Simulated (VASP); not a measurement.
# LiSi8O16 (a cell with a defect) in VASP: single point with r2SCAN

Aim: the single point of LiSi8O16 (a cell with a defect) with r2SCAN.

Everything below comes from runs of VASP 6.6.1. Logs are shortened: lines on timing, memory, paths and dates and some standing lists are left out, and cuts for length are marked.

## (1) The cell of the first run

The cell holds a defect, 25 atoms: a = 7.046 Å, b = 7.046 Å, c = 6.963 Å, α = 90.00°, β = 90.00°, γ = 90.00°.

## (2) Single point, r2SCAN

POSCAR reads:

```
LiSi8O16
1.0
   -4.9820000000     -4.9820000000      0.0000000000
    4.9820000000     -4.9820000000      0.0000000000
    0.0000000000      0.0000000000      6.9630000000
Si O Li
8 16 1
Direct
    0.1792753914      0.5184162987      0.0313514290
   -0.0170413489      0.1971296668      0.2692661209
    0.7754516259      0.4702328382      0.5113744076
    0.0076073866      0.7749096748      0.7065201781
    0.7444901646      0.0064331594     -0.0301737757
    0.5161581694      0.7364311521      0.2564555508
    0.3060317142      0.0310618226      0.5063622002
    0.5003311923      0.3252007226      0.7966537412
    0.3406663990      0.6051384986      0.1925032314
    0.8664692894      0.2514351666      0.4529225908
    0.6328883982      0.4678944199      0.6984345828
    0.0426435167      0.6808008832      0.9184977739
    0.9477418707      0.5962163790      0.5744937527
    0.6567342433      0.5770272983      0.3450380583
    0.0332095544      0.3619931754      0.1268993250
    0.2978522682      0.4034122842      0.8576619273
    0.8888498595      0.0098655159      0.1468763464
    0.4571457246      0.8802488960      0.4049978458
    0.1781413087      0.8995383380      0.6317966394
    0.6060718587      0.1950923324      0.9474364498
    0.4575772782      0.1696005620      0.6399971277
    0.1945202730      0.1668004817      0.3672554933
    0.6097651546      0.8040847049      0.0544161999
    0.8422822160      0.9283922120      0.7660778400
    0.6952830189      0.0727217985      0.5426827517
```

INCAR.step1 reads:

```
ALGO = Normal
EDIFF = 1E-4
ENCUT = 520
GGA = PE
ISMEAR = -1
LASPH = T
LCHARG = F
LREAL = Auto
LWAVE = T
NBANDS = 84
NELECT = 130.0
NELM = 80
PREC = Accurate
SIGMA = 0.05
```

INCAR.step2 reads:

```
ALGO = Normal
EDIFF = 1E-6
ENCUT = 520
ISIF = 2
ISMEAR = -1
ISTART = 1
LASPH = T
LCHARG = T
LELF = T
LMIXTAU = T
LREAL = Auto
LVHAR = T
LWAVE = F
METAGGA = R2SCAN
NBANDS = 84
NELECT = 130.0
NELM = 80
PREC = Accurate
SIGMA = 0.05
```

KPOINTS reads:

```
k-points
0
Gamma
  1 1 1
```

Potentials or basis: VASP PAW PBE potentials, release 64 (Si, O, Li_sv).

Run with:

```bash
> cat potpaw_PBE.64/Si/POTCAR potpaw_PBE.64/O/POTCAR potpaw_PBE.64/Li_sv/POTCAR > POTCAR
> cp INCAR.step1 INCAR
> mpirun -np 1 vasp_gam > vasp.out
> cp INCAR.step2 INCAR
> mpirun -np 1 vasp_gam > vasp.out
```

OUTCAR:

```text
EDIFF = 1E-6
   ENCUT = 520
   ISIF = 2
   ISMEAR = -1
   ISTART = 1
   LASPH = T
   LREAL = Auto
   METAGGA = R2SCAN
   NELECT = 130.0
   NELM = 80
   PREC = Accurate

 ion  position               nearest neighbor table
   1  0.179  0.518  0.031-  15 1.65  16 1.68  12 1.69   9 1.71   8 3.10   2 3.13   4 3.14
   2  0.983  0.197  0.269-  10 1.57  15 1.57  22 1.65  17 1.70   3 2.95   5 3.00   7 3.05   1 3.13

   3  0.775  0.470  0.511-  13 1.57  14 1.61  11 1.64  10 1.72  25 2.87   2 2.95   8 2.96   4 3.02

   4  0.008  0.775  0.707-  19 1.58  13 1.61  12 1.64  24 1.64   3 3.02   5 3.08   7 3.10   1 3.14

   5  0.744  0.006  0.970-  17 1.60  20 1.66  24 1.67  23 1.81   2 3.00   8 3.08   4 3.08
   6  0.516  0.736  0.256-  18 1.51   9 1.61  14 1.62  23 1.63   7 3.09
   7  0.306  0.031  0.506-  19 1.56  22 1.57  18 1.66  21 1.72  25 2.77   2 3.05   6 3.09   4 3.10

   8  0.500  0.325  0.797-  11 1.53  21 1.58  20 1.58  16 1.59  25 2.86   3 2.96   5 3.08   1 3.10

   9  0.341  0.605  0.193-   6 1.61   1 1.71
  10  0.866  0.251  0.453-   2 1.57   3 1.72  25 1.85
  11  0.633  0.468  0.698-   8 1.53   3 1.64
  12  0.043  0.681  0.918-   4 1.64   1 1.69
  13  0.948  0.596  0.574-   3 1.57   4 1.61
  14  0.657  0.577  0.345-   3 1.61   6 1.62
  15  0.033  0.362  0.127-   2 1.57   1 1.65
  16  0.298  0.403  0.858-   8 1.59   1 1.68
  17  0.889  0.010  0.147-   5 1.60   2 1.70
  18  0.457  0.880  0.405-   6 1.51   7 1.66
  19  0.178  0.900  0.632-   7 1.56   4 1.58
  20  0.606  0.195  0.947-   8 1.58   5 1.66
  21  0.458  0.170  0.640-   8 1.58   7 1.72  25 1.93
  22  0.195  0.167  0.367-   7 1.57   2 1.65
  23  0.610  0.804  0.054-   6 1.63   5 1.81
  24  0.842  0.928  0.766-   4 1.64   5 1.67  25 2.13
  25  0.695  0.073  0.543-  10 1.85  21 1.93  24 2.13   7 2.77   8 2.86   3 2.87

  LATTYP: Found a simple tetragonal cell.
 ALAT       =     7.0456119677
 C/A-ratio  =     0.9882746924

  Lattice vectors:

 A1 = (  -4.9820000000,  -4.9820000000,   0.0000000000)
 A2 = (   4.9820000000,  -4.9820000000,   0.0000000000)
 A3 = (   0.0000000000,   0.0000000000,   6.9630000000)

Analysis of symmetry for initial positions (statically):
=====================================================================
 Subroutine PRICEL returns:
 Original cell was already a primitive cell.

 Routine SETGRP: Setting up the symmetry group for a
 simple tetragonal supercell.

 Subroutine GETGRP returns: Found  1 space group operations
 (whereof  1 operations were pure point group operations)
 out of a pool of 16 trial point group operations.

The static configuration has the point symmetry C_1 .

Analysis of symmetry for dynamics (positions and initial velocities):
=====================================================================
 Subroutine PRICEL returns:
 Original cell was already a primitive cell.

 Routine SETGRP: Setting up the symmetry group for a
 simple tetragonal supercell.

 Subroutine GETGRP returns: Found  1 space group operations
 (whereof  1 operations were pure point group operations)
 out of a pool of 16 trial point group operations.

The dynamic configuration has the point symmetry C_1 .

 Subroutine INISYM returns: Found  1 space group operations
 (whereof  1 operations are pure point group operations),
 and found     1 'primitive' translations

----------------------------------------------------------------------------------------

                                     Primitive cell

  volume of cell :     345.6478

  direct lattice vectors                    reciprocal lattice vectors
    -4.982000000 -4.982000000  0.000000000    -0.100361301 -0.100361301  0.000000000
     4.982000000 -4.982000000  0.000000000     0.100361301 -0.100361301  0.000000000
     0.000000000  0.000000000  6.963000000     0.000000000  0.000000000  0.143616257

  length of vectors
     7.045611968  7.045611968  6.963000000     0.141932313  0.141932313  0.143616257

  position of ions in fractional coordinates (direct lattice)
     0.179275391  0.518416299  0.031351429
     0.982958651  0.197129667  0.269266121
     0.775451626  0.470232838  0.511374408
     0.007607387  0.774909675  0.706520178
     0.744490165  0.006433159  0.969826224
     0.516158169  0.736431152  0.256455551
[... 17 lines left out ...]
     0.842282216  0.928392212  0.766077840
     0.695283019  0.072721798  0.542682752

  ion indices of the primitive-cell ions
   primitive index   ion index
                 1           1
                 2           2
                 3           3
                 4           4
                 5           5
                 6           6
[... 17 lines left out ...]
                24          24
                25          25

----------------------------------------------------------------------------------------

 KPOINTS: k-points

Automatic generation of k-mesh.
 Grid dimensions read from file:
 generate k-points for:    1    1    1

 Generating k-lattice:

  Cartesian coordinates                     Fractional coordinates (reciprocal lattice)
    -0.100361301 -0.100361301  0.000000000     1.000000000  0.000000000  0.000000000
     0.100361301 -0.100361301  0.000000000     0.000000000  1.000000000  0.000000000
     0.000000000  0.000000000  0.143616257     0.000000000  0.000000000  1.000000000

  Length of vectors
     0.141932313  0.141932313  0.143616257

  Shift w.r.t. Gamma in fractional coordinates (k-lattice)
     0.000000000  0.000000000  0.000000000

 Subroutine IBZKPT returns following result:
 ===========================================

 Found      1 irreducible k-points:

 Following reciprocal coordinates:
            Coordinates               Weight
  0.000000  0.000000  0.000000      1.000000
   k-points           NKPTS =      1   k-points in BZ     NKDIM =      1   number of bands    NBANDS=     84
   number of dos      NEDOS =    301   number of ions     NIONS =     25
   total plane-waves  NPLWV = 157464
   dimension x,y,z NGX =    54 NGY =   54 NGZ =   54
   dimension x,y,z NGXF=   108 NGYF=  108 NGZF=  108
   ions per type =               8  16   1
   NGX,Y,Z   is equivalent  to a cutoff of  12.74, 12.74, 12.89 a.u.
   NGXF,Y,Z  is equivalent  to a cutoff of  25.48, 25.48, 25.79 a.u.
 SYSTEM =  unknown system
   PREC   = accura    normal or accurate (medium, high low for compatibility)
   ISTART =      1    job   : 0-new  1-cont  2-samecut
   ICHARG =      0    charge: 1-file 2-atom 10-const
   ISPIN  =      1    spin polarized calculation?
   LNONCOLLINEAR =      F non collinear calculations
   LSORBIT =      F    spin-orbit coupling
   LASPH  =      T    aspherical Exc in radial PAW
   ENCUT  =  520.0 eV  38.22 Ry    6.18 a.u.  13.10 13.10 12.95*2*pi/ulx,y,z
   NELM   =     80;   NELMIN=  2; NELMDL=  0     # of ELM steps
   EDIFF  = 0.1E-05   stopping-criterion for ELM
   LREAL  =      T    real-space projection
   EDIFFG = 0.1E-04   stopping-criterion for IOM
   NSW    =      0    number of steps for IOM
   IBRION =     -1    ionic relax: 0-MD 1-quasi-New 2-CG
   NFREE  =      0    steps in history (QN), initial steepest desc. (CG)
   ISIF   =      2    stress and relaxation
   ISYM   =      2    0-nonsym 1-usesym 2-fastsym
   POTIM  = 0.5000    time-step for ionic-motion
   TEBEG  =    0.0;   TEEND  =   0.0 temperature during run
   PSTRESS=    0.0 pullay stress
   NELECT =     130.0000    total number of electrons
   NUPDOWN=      -1.0000    fix difference up-down
   EMIN   =  10.00;   EMAX   =-10.00  energy-range for DOS
   EFERMI =   0.00;   METHOD = LEGACY
   ISMEAR =    -1;   SIGMA  =   0.05  broadening in eV -4-tet -1-fermi 0-gaus
   EFERMI_NEDOS =   21; number of points for ismear=-14 and -15
   IALGO  =     38    algorithm
   IMIX   =      4    mixing-type and parameters
     AMIX     =   0.40;   BMIX     =  1.00
     AMIX_MAG =   1.60;   BMIX_MAG =  1.00
  volume/ion in A,a.u.               =      13.83        93.30
  Fermi-wavevector in a.u.,A,eV,Ry     =   1.181711  2.233110 18.999737  1.396441
  Thomas-Fermi vector in A             =   2.317979
   LORBIT       =      0    0 simple, 1 ext, 2 COOP (PROOUT), +10 PAW based schemes
   METAGGA = R2SCAN    functional components
   LHFCALC =     F    Hartree Fock is set to
   AEXX    =    0.0000 exact exchange contribution
   IVDW    =     0    specifies the selected vdW correction
   LEPSILON=     F    determine dielectric tensor
   LRPA    =     F    only Hartree local field effects (RPA)
 non-spin polarized calculation
  energy-cutoff  :      520.00
  volume of cell :      345.65
 maximum number of plane-waves:      4649
 NGX is ok and might be reduce to    54

 number of electron     130.0000001 magnetization

 Free energy of the ion-electron system (eV)
  ---------------------------------------------------
  ext. energy  EPLUGINS =         0.00000000
  ---------------------------------------------------
  free energy    TOTEN  =      -241.74182991 eV

  energy without entropy =     -241.74182991  energy(sigma->0) =     -241.74182991

 E-fermi :   1.8289     XC(G=0):  -8.9286

 val. band max:        0.5864348164   @ k =   0.0000   0.0000   0.0000
 cond. band min:       5.5944784525   @ k =   0.0000   0.0000   0.0000
 fundamental gap:      5.0080436362
 Fermi energy:         1.8288640264

 k-point     1 :       0.0000    0.0000    0.0000
  band No.  band energies     occupation
      1     -44.6929      2.00000
      2     -20.9079      2.00000
      3     -20.3952      2.00000
      4     -20.0312      2.00000
      5     -19.8968      2.00000
      6     -19.7413      2.00000
[... 69 lines left out ...]
     76      10.0663      0.00000
     77      10.1960      0.00000
 [bands above 77 left out]

------------------------ aborting loop because EDIFF is reached ----------------------------------------

  FORCE on cell =-STRESS in cart. coord.  units (eV):
  Direction    XX          YY          ZZ          XY          YZ          ZX
  --------------------------------------------------------------------------------------
  -------------------------------------------------------------------------------------
  Total      -12.2600382     -7.9192770     -3.3914650      3.5618737      4.4389365      1.6155747
  in kB      -56.8288108    -36.7081314    -15.7204180     16.5103113     20.5757500      7.4886543
  external PRESSURE =     -36.4191201 kB  Pullay stress =       0.0000000 kB

 VOLUME and BASIS-vectors are now :
 -----------------------------------------------------------------------------
  energy-cutoff  :      520.00
  volume of cell :      345.65
      direct lattice vectors                 reciprocal lattice vectors
    -4.982000000 -4.982000000  0.000000000    -0.100361301 -0.100361301  0.000000000
     4.982000000 -4.982000000  0.000000000     0.100361301 -0.100361301  0.000000000
     0.000000000  0.000000000  6.963000000     0.000000000  0.000000000  0.143616257

 POSITION                                       TOTAL-FORCE (eV/Angst)
 -----------------------------------------------------------------------------------
      1.68960     -3.47590      0.21830         0.052640     -1.504196     -0.369778
     -3.91500     -5.87920      1.87490        -3.428835     -0.669522     -2.366256
     -1.52060     -6.20600      3.56070         1.801494      0.848587     -0.258015
      3.82270     -3.89850      4.91950        -0.880069      1.418538      3.023120
     -3.67700     -3.74110      6.75290        -0.441249      4.855569      0.645522
      1.09740     -6.24040      1.78570        -4.073898      2.103150     -4.974179
[... 17 lines left out ...]
      0.42900     -8.82150      5.33420         2.190074      0.090551     -0.176844
     -3.10160     -3.82620      3.77870        -0.499295      0.794690      0.334854
 -----------------------------------------------------------------------------------
    total drift:                               -0.013827     -0.003143      0.032545

  FREE ENERGIE OF THE ION-ELECTRON SYSTEM (eV)
  ---------------------------------------------------
  free  energy   TOTEN  =      -241.7418299092 eV

  energy  without entropy=     -241.7418299092  energy(sigma->0) =     -241.74182991
```

It took 5.3 min on 1 thread of Intel Xeon 8481C, shared host; peak memory 0.43 GiB.

What came out:

* Free energy: -241.7418 eV
* Largest force: 6.765 eV/Å

Forces in eV/Å, atoms in the order of the input:
```
Si   0.053 -1.504 -0.370
Si  -3.429 -0.670 -2.366
Si   1.801  0.849 -0.258
Si  -0.880  1.419  3.023
Si  -0.441  4.856  0.646
Si  -4.074  2.103 -4.974
Si  -1.489 -2.850  0.810
Si   1.407  2.181  1.161
O    1.666  3.553 -2.026
O    3.940  0.837  1.790
O   -0.809 -3.008 -1.749
O   -2.242 -0.518  0.948
O   -0.011 -2.285 -0.225
O   -1.674 -0.308  0.847
O    1.366 -1.516 -1.266
O    1.552 -0.208  1.850
O    0.857 -3.324  2.143
O    4.068 -2.656  3.398
O   -0.007  0.721  0.321
O   -3.399 -0.428  2.122
O   -1.364  3.989 -4.156
O   -0.166  1.091 -0.834
O    1.583 -3.208 -0.993
O    2.190  0.091 -0.177
Li  -0.499  0.795  0.335
```

Caveat: the k points lie up to 0.90 Å⁻¹ apart, too coarse for converged energies, forces and pressures; the cell carries a net charge on a neutralising background, which shifts energy and pressure; the cell is charged against a uniform background, so pressure and absolute levels hang on convention; the cutoff is under 1.25 times the usual one of these potentials, so pressure, stress and relaxed cells hold a basis-set (Pulay) error; the atoms stand as in a frame of molecular dynamics; the PAW data sets were made with another functional, which shifts forces and pressure a little.
